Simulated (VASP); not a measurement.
A run of VASP 6.6.1 is set up as follows.

Contents of INCAR:

```
PREC = Accurate
ENCUT = 500
EDIFF = 1E-6
ISMEAR = 0
SIGMA = 0.1
LREAL = F
LASPH = T
NELM = 200
ALGO = Normal
ISIF = 2
LWAVE = F
LCHARG = T
GGA = PE
LELF = T
LVHAR = T
NBANDS = 32
GGA_COMPAT = F
LMAXMIX = 6
```

KPOINTS

```
Automatic mesh
0
Gamma
  10 10 10
```

File POSCAR:

```
Nd2ScCl2
1.0
    1.9591734094     -8.5324316464      0.0000000000
    1.9591734094      8.5324316464      0.0000000000
    0.0000000000      0.0000000000      3.9817995638
Nd Sc Cl
2 1 2
Direct
    0.3820941020      0.6179058980      0.5000000000
    0.6179058980      0.3820941020      0.5000000000
    0.0000000000      0.0000000000      0.0000000000
    0.1596087759      0.8403912241      0.0000000000
    0.8403912241      0.1596087759      0.0000000000
```

Potentials or basis: VASP PAW PBE potentials, release 64 (Nd_3, Sc_sv, Cl), 4f in core.

The run is started by

```sh
$ cat potpaw_PBE.64/Nd_3/POTCAR potpaw_PBE.64/Sc_sv/POTCAR potpaw_PBE.64/Cl/POTCAR > POTCAR
$ mpirun -np 1 vasp_std > vasp.out
```

What does it give for the largest force?

0.027 eV/Å.

Predict the band gap on the k mesh.

zero (an odd number of electrons rules out a gap without spin polarisation).

Estimate the pressure.

0.2 GPa.

Forces in eV/Å, atoms in the order of the input:
```
Nd   0.000  0.027  0.000
Nd   0.000 -0.027  0.000
Sc   0.000  0.000  0.000
Cl   0.000 -0.012  0.000
Cl   0.000  0.012  0.000
```

Caveat: spin-orbit coupling is left out, which moves the levels of the heavy elements; the 4f electrons are frozen in the core, so they carry no moment and show no levels; an odd number of electrons without spin polarisation forces a metal; a magnetic or distorted state may lie lower; the run has no spin polarisation. Spin polarisation is off, so any magnetic state and its effect on volume and gap are missing.

Time and hardware: the PBE single point behind this (5 atoms in its input) took 9.8 min (wall time) on one MPI rank of Intel Xeon 6975P-C (Granite Rapids). The host was shared, so the time is rough.
